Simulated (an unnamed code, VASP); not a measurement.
# One calculation of BeAu2S2, two programs

```
Be S Au
1.0
     4.00051    0.00000    0.00000
     0.00000    4.00051    0.00000
     0.00000    0.00000    6.90213
Be S Au
1 2 2
Direct
  0.50000 0.50000 0.50000
  0.00000 0.50000 0.50000
  0.50000 0.00000 0.50000
  0.00000 0.50000 0.00000
  0.50000 0.00000 0.00000
```

Alike in both runs: task relaxation of cell and atoms; functional PBE; k mesh 4 × 4 × 4; occupations gaussian, width 0.1 eV; no spin polarisation.

|  | VASP | unnamed code |
| --- | --- | --- |
| version | VASP 6.6.1 | unnamed code |
| potentials or method | VASP PAW PBE potentials, release 64 (Be, S, Au), cutoff 600 eV | scalar-relativistic, plane waves, PAW |
| valence electrons in the cell | 36 | 52 |

|  | VASP | unnamed code | unnamed code less VASP |
| --- | --- | --- | --- |
| gap on the k mesh at the Fermi level, each at its own relaxed structure (eV) | none | none | - |
| relaxed volume (Å³/atom) | 18.45 | 18.54 | +0.095 |
| relaxed cell length with the largest relative difference (Å) | 4.368 | 4.381 | +0.0130 |

A gap of «none» marks a metal or a gap that the smearing closes. VASP's potentials hold 36 valence electrons a cell and the unnamed code's 52, so a difference there can come from the potentials and not from the codes.

The k mesh is coarse, so the values compare programs but aren't converged. Neither program's run includes spin-orbit coupling. Noted on VASP's run: the volume moved by over 15 %.

Time and hardware:

- unnamed code: 43 s of wall time on 1 thread of an Arm Neoverse V2, started by `dft run input.yaml --threads 1 --pin off --max-ram 2560MiB --backend cpu --events-out ev --progress --plain --runs-dir out`.

Each time is that of a single run on a host shared with other jobs, which can slow it. The unnamed code's time covers its whole relaxation, of 12 steps. The unnamed code was a development build.
